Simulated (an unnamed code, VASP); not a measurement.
## One calculation of SnO2, two programs

```
Sn O
1.0
     4.82742    0.00000    0.00000
     0.00000    4.82742    0.00000
     0.00000    0.00000    3.23807
Sn O
2 4
Direct
  0.00000 0.00000 0.00000
  0.50000 0.50000 0.50000
  0.30654 0.30654 0.00000
  0.19346 0.80654 0.50000
  0.69346 0.69346 0.00000
  0.80654 0.19346 0.50000
```

Alike in both runs: task single point; functional r2SCAN; k mesh 6 × 6 × 8; occupations gaussian, width 0.02 eV; no spin polarisation.

```csv
,VASP,unnamed code
version,VASP 6.6.1,unnamed code
potentials or method,"VASP PAW PBE potentials, release 64 (Sn_d, O)","scalar-relativistic, plane waves, PAW"
plane-wave cutoff (eV),660,500
valence electrons in the cell,52,52
```

The unnamed code gave:

```
gap on the k mesh at the Fermi level (eV)                     : 1.33
least direct gap on the mesh (eV)                             : 1.33
pressure (GPa)                                                : -7.6
traceless stress, the component that is largest in VASP (GPa) : -1.07
rms of the force components (eV/Å)                            : 0.021
```

**Question.** Estimate VASP's values.

**Answer.** gap on the k mesh at the Fermi level (eV): 1.35; least direct gap on the mesh (eV): 1.35; pressure (GPa): -6.9; traceless stress, the component that is largest in VASP (GPa): -0.72; rms of the force components (eV/Å): 0.008.

VASP's potentials were made for PBE, not for r2SCAN. Atom by atom the forces differ by 0.013 eV/Å (rms over components).

How long it took:

- unnamed code: 17 s of wall time on 2 threads of an Arm Neoverse N1, started by `dft run input.yaml --threads 2 --pin off --max-ram 5120MiB --backend cpu --events-out ev --progress --plain --runs-dir out`.

Each time is that of a single run on a host shared with other jobs, which can slow it. A time includes anything else that the run computed. The unnamed code was a development build.
